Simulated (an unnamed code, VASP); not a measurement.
## ZrGa3 in VASP and in the unnamed code

File INCAR:

```
PREC = Accurate
ENCUT = 520
EDIFF = 1E-6
ISMEAR = -1
SIGMA = 0.03
LREAL = F
LASPH = T
NELM = 100
ALGO = Normal
ISIF = 2
LWAVE = F
LCHARG = F
GGA = CA
NBANDS = 34
```

The input KPOINTS:

```
regular mesh
0
Gamma
  12 12 12
```

The input POSCAR:

```
ZrGa3
1.0
   -1.9788594822      1.9788594822      4.3499029010
    1.9788594822     -1.9788594822      4.3499029010
    1.9788594822      1.9788594822     -4.3499029010
Zr Ga
1 3
Direct
    0.0000000000      0.0000000000      0.0000000000
    0.5000000000      0.5000000000      0.0000000000
    0.7500000000      0.2500000000      0.5000000000
    0.2500000000      0.7500000000      0.5000000000
```

Input for the unnamed code:

```yaml
crystal:
  lattice:
    - [-1.9788594822, 1.9788594822, 4.349902901]
    - [1.9788594822, -1.9788594822, 4.349902901]
    - [1.9788594822, 1.9788594822, -4.349902901]
  atoms:
    - { symbol: Zr, position: [0.0, 0.0, 0.0] }
    - { symbol: Ga, position: [0.5, 0.5, 0.0] }
    - { symbol: Ga, position: [0.75, 0.25, 0.5] }
    - { symbol: Ga, position: [0.25, 0.75, 0.5] }
kpoints:
  mp_grid: { grid: [12, 12, 12] }
  band_path:
    path:
      - [0.0, 0.0, 0.0]
      - [0.0, 0.0, 0.5]
      - [0.25, 0.25, 0.25]
      - [0.0, 0.5, 0.0]
      - [0.0, 0.0, 0.0]
      - [0.5, 0.5, -0.5]
      - [0.3017381381, 0.6982618619, -0.3017381381]
      - [-0.3017381381, 0.3017381381, 0.3017381381]
      - [0.0, 0.0, 0.0]
    npoints: 5
scf:
  occupations: { method: fermi_dirac, width: 0.03 }
hamiltonian:
  xc: lda
  pseudopotentials: { kind: all_electron, lapw: { basis_error: 0.001 } }
output:
  forces: true
  stress: true
  eigenvalues: true
```

Change from the starting cell: volume scaled by 0.99.

Alike in both runs: task single point; functional LDA; k mesh 12 × 12 × 12; occupations fermi-dirac, width 0.03 eV; no spin polarisation.

|  | VASP | unnamed code |
| --- | --- | --- |
| version | VASP 6.6.1 | unnamed code |
| potentials or method | VASP PAW LDA potentials, release 64 (Zr_sv, Ga_d), cutoff 520 eV | all-electron LAPW, scalar-relativistic |

```tsv
	VASP	unnamed code	unnamed code less VASP
pressure (GPa)	-4.1	-4.4	-0.25
traceless stress, the component that is largest in VASP (GPa)	6.44	6.45	+0.015
```

LDA's correlation is that of Perdew and Zunger in VASP and of Perdew and Wang (1992) in the unnamed code. The unnamed code ran all-electron here, and VASP with PAW potentials.

Cost of the runs:

- unnamed code: 79 s of wall time on 1 thread of an Intel Xeon 6975P-C (Granite Rapids), started by `dft run input.yaml --threads 1 --pin off --max-ram 4096MiB --backend cpu --events-out ev --progress --plain --runs-dir out`.

Each time is that of a single run on a host shared with other jobs, which can slow it. A run may also have computed things that aren't shown. The unnamed code was a development build.
